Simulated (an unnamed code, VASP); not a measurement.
## PtS2 in VASP and in the unnamed code

```
Pt S
1.0
     3.39648    0.00000    0.00000
    -1.69824    2.94144    0.00000
     0.00000    0.00000   29.68496
Pt S
1 2
Direct
  0.00000 0.00000 0.30318
  0.33333 0.66667 0.34764
  0.66667 0.33333 0.25872
```

Change from the starting cell: hydrostatic strain -4.0%.

Alike in both runs: task single point; functional PBE; k mesh 12 × 12 × 1; occupations fermi-dirac, width 0.02 eV; no spin polarisation.

|  | VASP | unnamed code |
| --- | --- | --- |
| version | VASP 6.6.1 | unnamed code |
| potentials or method | VASP PAW PBE potentials, release 64 (Pt, S) | plane waves, PAW |
| plane-wave cutoff (eV) | 520 | 420 |
| valence electrons in the cell | 22 | 30 |

```csv
,VASP,unnamed code,unnamed code less VASP
gap on the k mesh at the Fermi level (eV),1.69,1.69,+0.005
rms of the force components (eV/Å),0.068,0.090,+0.0218
```

Atom by atom the forces differ by 0.022 eV/Å (rms over components). The functional is the same, so the differences come from potentials, cutoffs and numerics. VASP's potentials hold 22 valence electrons a cell and the unnamed code's 30, so a difference there can come from the potentials and not from the codes.

Spin-orbit coupling is off throughout.

How long it took:

- unnamed code: 3.5 s of wall time on 2 threads of an AMD EPYC 7R13 (Zen 3), started by `dft run input.yaml --threads 2 --pin off --max-ram 20275MiB --backend cpu --events-out ev --progress --plain --runs-dir out`.

Each run was timed once on a shared host, so it is rough. A run may also have computed things that aren't shown. The unnamed code was a development build. These times show the scale of the cost.
